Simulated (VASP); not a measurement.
Wanted: the native input for a VASP 6.6.1 run.

```
Task                   : single point
Functional             : LDA
Potentials or basis    : VASP PAW LDA potentials, release 64 (Zn, Br)
Cutoff                 : 500 eV
k mesh                 : 6 × 6 × 4
Occupations            : gaussian, width 0.01 eV
Spin                   : no spin polarisation
Dipole correction      : no
Further INCAR settings : ALGO = Normal; EDIFF = 1e-06; NBANDS = 20
```

The structure of ZnBr2 lies in POSCAR:

```
ZnBr2
1.0
    3.1604700000     -2.1405320000      0.0000000000
    3.1604700000      2.1405320000      0.0000000000
   -1.2406700000      0.0000000000      6.9558430000
Zn Br
1 2
Direct
    0.0000000000      0.0000000000      0.0000000000
    0.2666130000      0.2666130000      0.7916030000
    0.7333870000      0.7333870000      0.2083970000
```

These files were run (other wordings do the same):

INCAR

```
  PREC = Accurate
  ENCUT = 500
  EDIFF = 1E-6
  ISMEAR = 0
  SIGMA = 0.01
  LREAL = False
  LASPH = True
  NELM = 120
  ALGO = Normal
  ISIF = 2
  LWAVE = False
  LCHARG = True
  GGA = CA
  LELF = True
  LVHAR = True
  NBANDS = 20
  GGA_COMPAT = False
```

KPOINTS

```
regular mesh
0
Gamma
  6 6 4
```

Potentials or basis: VASP PAW LDA potentials, release 64 (Zn, Br).

The run is started by

```bash
$ cat potpaw_LDA.64/Zn/POTCAR potpaw_LDA.64/Br/POTCAR > POTCAR
$ mpirun -np 1 vasp_std > vasp.out
```

Results of the run:

* Pressure: -3.6 GPa
* Largest force: 0.390 eV/Å
* Band gap on the k mesh: 2.90 eV (least direct gap 2.96 eV)

Caveat: the cell stands under tension.

Run time: 79 s on 1 thread of Intel Xeon 8481C, with other jobs on the host, peak memory 0.21 GiB.
